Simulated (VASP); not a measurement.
Al, 1 atom in the cell. The typed cell holds 1 atom: a = 2.865 Å, b = 2.833 Å, c = 2.865 Å, α = 60.37°, β = 59.25°, γ = 60.37°. 

```yaml
Program: VASP 6.6.1
Task: single point
Functional: PBE-based screened hybrid with 25 % exact exchange
Potentials_or_basis: VASP PAW PBE potentials, release 64 (Al)
Cutoff: 520 eV
k_mesh: 6 × 6 × 6
Occupations: fermi-dirac, width 0.05 eV
Spin: no spin polarisation
Dipole_correction: no
Grid_for_exact_exchange_PRECFOCK: Normal
Share_of_exact_exchange: 0.25
Further_INCAR_settings: ALGO = Normal; EDIFF = 1e-07; NBANDS = 8
Screening_parameter: 0.3 1/Å
```

Potentials or basis: VASP PAW PBE potentials, release 64 (Al).

Command:

```sh
$ cat potpaw_PBE.64/Al/POTCAR > POTCAR
$ cp INCAR.step1 INCAR
$ mpirun -np 1 vasp_std > vasp.out
$ cp INCAR.step2 INCAR
$ mpirun -np 1 vasp_std > vasp.out
```

Hardware: 1 thread of Intel(R) Xeon(R) Platinum 8488C (Sapphire Rapids) (shared host).

Q: How long does it take, and how much memory?

A: It took 4.8 min on 1 thread of Intel(R) Xeon(R) Platinum 8488C (Sapphire Rapids), with other jobs on the host, peak memory 0.24 GiB. Counts: k points 112.
